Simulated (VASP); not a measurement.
# Pd (Fm-3m) in VASP: single point with PBE

Aim: the single point of Pd with PBE.

Everything below comes from runs of VASP 6.6.1. Logs are shortened: lines on timing, memory, paths and dates and some standing lists are left out, and cuts for length are marked.

**1. The cell of the first run**

It takes space group Fm-3m (No. 225, cubic). Conventional cell: a = 3.893 Å, b = 3.893 Å, c = 3.893 Å, α = 90.00°, β = 90.00°, γ = 90.00°. Within 3.6 Å of Pd (site symmetry m-3m) lie 12 Pd at 2.75 Å.

**2. Single point, PBE**

Input file INCAR:

```
PREC = Accurate ; ENCUT = 500
EDIFF = 1E-6 ; ISMEAR = 1
SIGMA = 0.1 ; LREAL = F
LASPH = T ; NELM = 120
ALGO = Normal ; ISIF = 2
LWAVE = F ; LCHARG = F
GGA = PE ; NBANDS = 11
GGA_COMPAT = F
```

Input file KPOINTS:

```
regular mesh
0
Gamma
  15 15 15
```

Input file POSCAR:

```
Pd
1.0
    0.0000000000      1.9465000000      1.9465000000
    1.9465000000      0.0000000000      1.9465000000
    1.9465000000      1.9465000000      0.0000000000
Pd
1
Direct
    0.0000000000      0.0000000000      0.0000000000
```

Potentials or basis: VASP PAW PBE potentials, release 64 (Pd).

Launch:

```sh
cat potpaw_PBE.64/Pd/POTCAR > POTCAR
mpirun -np 1 vasp_std > vasp.out
```

OUTCAR:

```text
PREC = Accurate
   ENCUT = 500
   EDIFF = 1E-6
   ISMEAR = 1
   LREAL = F
   LASPH = T
   NELM = 120
   ISIF = 2
   GGA = PE

 ion  position               nearest neighbor table
   1  0.000  0.000  0.000-

  LATTYP: Found a face centered cubic cell.
 ALAT       =     3.8930000000

  Lattice vectors:

 A1 = (   0.0000000000,   1.9465000000,   1.9465000000)
 A2 = (   1.9465000000,   0.0000000000,   1.9465000000)
 A3 = (   1.9465000000,   1.9465000000,   0.0000000000)

Analysis of symmetry for initial positions (statically):
=====================================================================
 Subroutine PRICEL returns:
 Original cell was already a primitive cell.

 Routine SETGRP: Setting up the symmetry group for a
 face centered cubic supercell.

 Subroutine GETGRP returns: Found 48 space group operations
 (whereof 48 operations were pure point group operations)
 out of a pool of 48 trial point group operations.

The static configuration has the point symmetry O_h .

Analysis of symmetry for dynamics (positions and initial velocities):
=====================================================================
 Subroutine PRICEL returns:
 Original cell was already a primitive cell.

 Routine SETGRP: Setting up the symmetry group for a
 face centered cubic supercell.

 Subroutine GETGRP returns: Found 48 space group operations
 (whereof 48 operations were pure point group operations)
 out of a pool of 48 trial point group operations.

The dynamic configuration has the point symmetry O_h .

 Subroutine INISYM returns: Found 48 space group operations
 (whereof 48 operations are pure point group operations),
 and found     1 'primitive' translations

----------------------------------------------------------------------------------------

                                     Primitive cell

  volume of cell :      14.7500

  direct lattice vectors                    reciprocal lattice vectors
     0.000000000  1.946500000  1.946500000    -0.256871307  0.256871307  0.256871307
     1.946500000  0.000000000  1.946500000     0.256871307 -0.256871307  0.256871307
     1.946500000  1.946500000  0.000000000     0.256871307  0.256871307 -0.256871307

  length of vectors
     2.752766699  2.752766699  2.752766699     0.444914156  0.444914156  0.444914156

  position of ions in fractional coordinates (direct lattice)
     0.000000000  0.000000000  0.000000000

  ion indices of the primitive-cell ions
   primitive index   ion index
                 1           1

----------------------------------------------------------------------------------------

 KPOINTS: regular mesh

Automatic generation of k-mesh.
 Grid dimensions read from file:
 generate k-points for:   15   15   15

 Generating k-lattice:

  Cartesian coordinates                     Fractional coordinates (reciprocal lattice)
    -0.017124754  0.017124754  0.017124754     0.066666667  0.000000000  0.000000000
     0.017124754 -0.017124754  0.017124754     0.000000000  0.066666667  0.000000000
     0.017124754  0.017124754 -0.017124754     0.000000000  0.000000000  0.066666667

  Length of vectors
     0.029660944  0.029660944  0.029660944

  Shift w.r.t. Gamma in fractional coordinates (k-lattice)
     0.000000000  0.000000000  0.000000000

 Subroutine IBZKPT returns following result:
 ===========================================

 Found    120 irreducible k-points:

 Following reciprocal coordinates:
            Coordinates               Weight
  0.000000  0.000000  0.000000      1.000000
  0.066667  0.000000  0.000000      8.000000
  0.133333  0.000000  0.000000      8.000000
  0.200000  0.000000  0.000000      8.000000
  0.266667  0.000000  0.000000      8.000000
  0.333333  0.000000  0.000000      8.000000
[... 16 lines left out ...]
  0.133333  0.133333  0.000000      6.000000
  0.200000  0.133333  0.000000     24.000000
 [... further k-points ...]
   k-points           NKPTS =    120   k-points in BZ     NKDIM =    120   number of bands    NBANDS=     11
   number of dos      NEDOS =    301   number of ions     NIONS =      1
   total plane-waves  NPLWV =   8000
   dimension x,y,z NGX =    20 NGY =   20 NGZ =   20
   dimension x,y,z NGXF=    40 NGYF=   40 NGZF=   40
   ions per type =               1
   NGX,Y,Z   is equivalent  to a cutoff of  12.08, 12.08, 12.08 a.u.
   NGXF,Y,Z  is equivalent  to a cutoff of  24.16, 24.16, 24.16 a.u.
 SYSTEM =  unknown system
   PREC   = accura    normal or accurate (medium, high low for compatibility)
   ISTART =      0    job   : 0-new  1-cont  2-samecut
   ICHARG =      2    charge: 1-file 2-atom 10-const
   ISPIN  =      1    spin polarized calculation?
   LNONCOLLINEAR =      F non collinear calculations
   LSORBIT =      F    spin-orbit coupling
   LASPH  =      T    aspherical Exc in radial PAW
   ENCUT  =  500.0 eV  36.75 Ry    6.06 a.u.   5.02  5.02  5.02*2*pi/ulx,y,z
   NELM   =    120;   NELMIN=  2; NELMDL= -5     # of ELM steps
   EDIFF  = 0.1E-05   stopping-criterion for ELM
   LREAL  =      F    real-space projection
   EDIFFG = 0.1E-04   stopping-criterion for IOM
   NSW    =      0    number of steps for IOM
   IBRION =     -1    ionic relax: 0-MD 1-quasi-New 2-CG
   NFREE  =      0    steps in history (QN), initial steepest desc. (CG)
   ISIF   =      2    stress and relaxation
   ISYM   =      2    0-nonsym 1-usesym 2-fastsym
   POTIM  = 0.5000    time-step for ionic-motion
   TEBEG  =    0.0;   TEEND  =   0.0 temperature during run
   PSTRESS=    0.0 pullay stress
   NELECT =      10.0000    total number of electrons
   NUPDOWN=      -1.0000    fix difference up-down
   EMIN   =  10.00;   EMAX   =-10.00  energy-range for DOS
   EFERMI =   0.00;   METHOD = LEGACY
   ISMEAR =     1;   SIGMA  =   0.10  broadening in eV -4-tet -1-fermi 0-gaus
   EFERMI_NEDOS =   21; number of points for ismear=-14 and -15
   IALGO  =     38    algorithm
   IMIX   =      4    mixing-type and parameters
     AMIX     =   0.40;   BMIX     =  1.00
     AMIX_MAG =   1.60;   BMIX_MAG =  1.00
  volume/ion in A,a.u.               =      14.75        99.54
  Fermi-wavevector in a.u.,A,eV,Ry     =   1.438171  2.717748 28.141404  2.068335
  Thomas-Fermi vector in A             =   2.557167
   LORBIT       =      0    0 simple, 1 ext, 2 COOP (PROOUT), +10 PAW based schemes
   GGA     = PE    functional components
   LHFCALC =     F    Hartree Fock is set to
   AEXX    =    0.0000 exact exchange contribution
   IVDW    =     0    specifies the selected vdW correction
   LEPSILON=     F    determine dielectric tensor
   LRPA    =     F    only Hartree local field effects (RPA)
 non-spin polarized calculation
 Methfessel and Paxton  Order N= 1 SIGMA  =   0.10
  energy-cutoff  :      500.00
  volume of cell :       14.75
 maximum number of plane-waves:       384
   NGX =  9   NGY =  9   NGZ =  9

 number of electron      10.0000000 magnetization

 number of electron       9.9999999 magnetization

 Free energy of the ion-electron system (eV)
  ---------------------------------------------------
  ext. energy  EPLUGINS =         0.00000000
  ---------------------------------------------------
  free energy    TOTEN  =        -5.21130867 eV

  energy without entropy =       -5.21213447  energy(sigma->0) =       -5.21158394

 E-fermi :   9.7554     XC(G=0): -13.1863

 val. band max:        9.7459900380   @ k =   0.4667   0.0667   0.0000
 cond. band min:       9.7693917541   @ k =  -0.4000   0.4000   0.0000
 fundamental gap:      0.0234017161
 Fermi energy:         9.7553944178

 k-point     1 :       0.0000    0.0000    0.0000
  band No.  band energies     occupation
      1       2.6434      2.00000
      2       6.9370      2.00000
      3       6.9370      2.00000
      4       6.9370      2.00000
      5       8.5486      2.00000
      6       8.5486      2.00000
      7      26.9750      0.00000
      8      31.7551      0.00000
      9      31.7551      0.00000
     10      31.7551      0.00000
     11      35.9911      0.00000

 k-point     2 :       0.0667    0.0000    0.0000
  band No.  band energies     occupation
      1       2.8047      2.00000
      2       6.8801      2.00000
      3       6.9927      2.00000
      4       6.9927      2.00000
      5       8.5220      2.00000
      6       8.5220      2.00000
      7      27.1441      0.00000
      8      30.7150      0.00000
      9      31.9403      0.00000
     10      31.9403      0.00000
     11      36.0479      0.00000

 k-point     3 :       0.1333    0.0000    0.0000
  band No.  band energies     occupation
      1       3.2614      2.00000
      2       6.7527      2.00000
      3       7.1273      2.00000
      4       7.1273      2.00000
      5       8.4789      2.00000
      6       8.4789      2.00000
      7      27.4118      0.00000
      8      28.8399      0.00000
      9      32.4518      0.00000
     10      32.4518      0.00000
     11      36.1720      0.00000

 k-point     4 :       0.2000    0.0000    0.0000
  band No.  band energies     occupation
      1       3.8992      2.00000
      2       6.7051      2.00000
      3       7.2352      2.00000
      4       7.2352      2.00000
      5       8.5306      2.00000
      6       8.5306      2.00000
      7      26.0679      0.00000
      8      28.2013      0.00000
      9      33.1211      0.00000
     10      33.1211      0.00000
     11      35.6348      0.00000
[... 239 lines left out ...]
 k-point    22 :      -0.0667    0.0667    0.0000
  band No.  band energies     occupation
      1       3.0660      2.00000
      2       6.7714      2.00000
      3       7.0701      2.00000
      4       7.1104      2.00000
      5       8.3970      2.00000
      6       8.5792      2.00000
      7      27.3829      0.00000
      8      29.7507      0.00000
      9      31.5069      0.00000
     10      32.5901      0.00000
     11      36.0636      0.00000

 k-point    23 :       0.1333    0.1333    0.0000
  band No.  band energies     occupation
      1       3.4689      2.00000
      2       6.4976      2.00000
      3       7.3221      2.00000
      4       7.3221      2.00000
      5       8.1183      2.00000
      6       8.7293      2.00000
      7      27.8619      0.00000
      8      29.8083      0.00000
      9      30.9344      0.00000
     10      30.9344      0.00000
     11      36.0367      0.00000

 k-point    24 :       0.2000    0.1333    0.0000
  band No.  band energies     occupation
      1       3.9653      2.00000
      2       6.3039      2.00000
      3       7.4543      2.00000
      4       7.5090      2.00000
      5       8.0678      2.00000
      6       8.8304      2.00000
      7      27.8286      0.00000
      8      28.6061      0.00000
      9      30.4264      0.00000
     10      31.2359      0.00000
     11      35.9311      0.00000

 [... further k-points ...]

------------------------ aborting loop because EDIFF is reached ----------------------------------------

  FORCE on cell =-STRESS in cart. coord.  units (eV):
  Direction    XX          YY          ZZ          XY          YZ          ZX
  --------------------------------------------------------------------------------------
  -------------------------------------------------------------------------------------
  Total        0.5981905      0.5981905      0.5981905      0.0000000      0.0000000      0.0000000
  in kB       64.9765857     64.9765857     64.9765857      0.0000000      0.0000000      0.0000000
  external PRESSURE =      64.9765857 kB  Pullay stress =       0.0000000 kB

 VOLUME and BASIS-vectors are now :
 -----------------------------------------------------------------------------
  energy-cutoff  :      500.00
  volume of cell :       14.75
      direct lattice vectors                 reciprocal lattice vectors
     0.000000000  1.946500000  1.946500000    -0.256871307  0.256871307  0.256871307
     1.946500000  0.000000000  1.946500000     0.256871307 -0.256871307  0.256871307
     1.946500000  1.946500000  0.000000000     0.256871307  0.256871307 -0.256871307

 POSITION                                       TOTAL-FORCE (eV/Angst)
 -----------------------------------------------------------------------------------
      0.00000      0.00000      0.00000        -0.000000      0.000000     -0.000000
 -----------------------------------------------------------------------------------
    total drift:                                0.000000     -0.000000     -0.000000

  FREE ENERGIE OF THE ION-ELECTRON SYSTEM (eV)
  ---------------------------------------------------
  free  energy   TOTEN  =        -5.2113086732 eV

  energy  without entropy=       -5.2121344698  energy(sigma->0) =       -5.21158394
```

It took 15 s on 1 thread of Intel Xeon 8481C, shared host; peak memory 0.14 GiB.

What came out:

```yaml
Free_energy: -5.2113 eV
Pressure: 6.5 GPa
Band_gap_on_the_k_mesh: zero (bands 5 and 6 overlap by 1.55 eV)
```

Levels at points of the mesh, in eV from the Fermi level:
```
           k point  band 3  band 4  band 5  band 6  band 7  band 8
(0.00, 0.00, 0.00)   -2.82   -2.82   -1.21   -1.21   17.22   22.00
```

Caveat: the cell stands under pressure.

The gap in the log of VASP goes by the Fermi energy; the results here count the filled bands.